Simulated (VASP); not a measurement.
Runs of VASP 6.6.1 on Ir. The structure is that of space group Im-3m (No. 229), or close to it. The cells are those of the table. This isn't the form of Ir at room conditions, which is fcc.

| task | cell | k mesh | gap on the mesh (eV) | pressure (GPa) | relaxed volume (Å³/atom) |
| --- | --- | --- | --- | --- | --- |
| single point | a = 2.642 Å, angles 109.5°, 1 atom | 8 × 8 × 8 | none | 16.0 | - |
| relaxation of cell and atoms | relaxed from a = 2.642 Å, angles 109.5°, 1 atom | 10 × 10 × 10 | none | -0.1 | 14.82 |
| single point | a = 2.674 Å, angles 109.5°, 1 atom | 18 × 18 × 18 | none | (a) | - |
| relaxation of cell and atoms | relaxed from a = 2.674 Å, angles 109.5°, 1 atom | 18 × 18 × 18 | none | 0.0 | 14.82 |

Alike in all rows: level r2SCAN; potentials or basis VASP PAW PBE potentials, release 64 (Ir); no spin polarisation; cutoff (eV) 550; smearing gaussian 0.1 eV.

Q: Fill in the values left out.

A: (a) 2.3.

Caveats: some runs use coarse meshes; the PAW data sets were made with another functional, which shifts forces and pressure a little; spin-orbit coupling is left out, which moves the levels of the heavy elements.

A k mesh can miss the band edges, and the runs leave out spin-orbit coupling on Ir.

A gap of «none» marks levels without a gap at the run's occupations.

Wall time of the runs: r2SCAN single point (2 runs), 15 to 65 s each on one MPI rank of Intel Xeon (Emerald Rapids); r2SCAN cell relaxation (2 runs), 95 s to 1.8 min each on one MPI rank of Intel Xeon 8481C. Launch command: `mpirun -np 1 vasp_std > vasp.out`. Each time covers all that its run computed. The hosts were shared with other jobs, which can slow a run.
